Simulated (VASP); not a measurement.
Wanted: the native input for a VASP 6.6.1 run.

```
Task                   : relaxation of cell and atoms
Functional             : PBEsol
Dispersion             : D3(BJ)
Potentials or basis    : VASP PAW PBE potentials, release 64 (C)
Cutoff                 : 600 eV
k mesh                 : 11 × 11 × 4
Occupations            : fermi-dirac, width 0.15 eV
Spin                   : no spin polarisation
Dipole correction      : no
Further INCAR settings : ALGO = Normal; EDIFF = 1e-06; IBRION = 2; EDIFFG = -0.01; NSW = 80; ISIF = 3
```

The structure of C lies in POSCAR:

```
C
1.0
    1.2280500000     -2.1270600000      0.0000000000
    1.2280500000      2.1270600000      0.0000000000
    0.0000000000      0.0000000000      7.1732700000
C
4
Direct
    0.0833800000      0.9166200000      0.7531400000
    0.5833800000      0.4166200000      0.2468600000
    0.9166200000      0.0833800000      0.2468600000
    0.4166200000      0.5833800000      0.7531400000
```

The input as run:

INCAR

```
SYSTEM = C
  PREC = Accurate
  ENCUT = 600
  EDIFF = 1E-6
  ISMEAR = -1
  SIGMA = 0.15
  LREAL = .FALSE.
  LASPH = .TRUE.
  NELM = 80
  ALGO = Normal
  ISIF = 3
  LWAVE = .FALSE.
  LCHARG = .FALSE.
  GGA = PS
  IVDW = 12
  IBRION = 2
  NSW = 80
  EDIFFG = -0.01
```

KPOINTS

```
regular mesh
0
G
  11 11 4
  0 0 0
```

Potentials or basis: VASP PAW PBE potentials, release 64 (C).

The run is started by

```console
$ cat potpaw_PBE.64/C/POTCAR > POTCAR
$ mpirun -np 1 vasp_std > vasp.out
```

Results of the run:

```json
{
  "Relaxed volume": "8.65 Å³/atom",
  "Relaxed cell": "a = 2.459 Å, b = 2.459 Å, c = 6.604 Å, α = 90.00°, β = 90.00°, γ = 119.99°",
  "Space group after relaxing (to 0.1 Å)": "Fmmm (No. 69)",
  "Energy gained by relaxing": "5.9 meV/atom",
  "Ionic steps": "31",
  "Pressure after relaxing": "0.0 GPa",
  "Largest force after relaxing": "0.006 eV/Å",
  "Dispersion energy per atom": "-0.112 eV"
}
```

Caveat: the PAW data sets were made with another functional, which shifts forces and pressure a little.

It took 5 min on 1 thread of AMD EPYC 9R45 96-Core Processor (Zen 5), with other jobs on the host, peak memory 0.18 GiB.
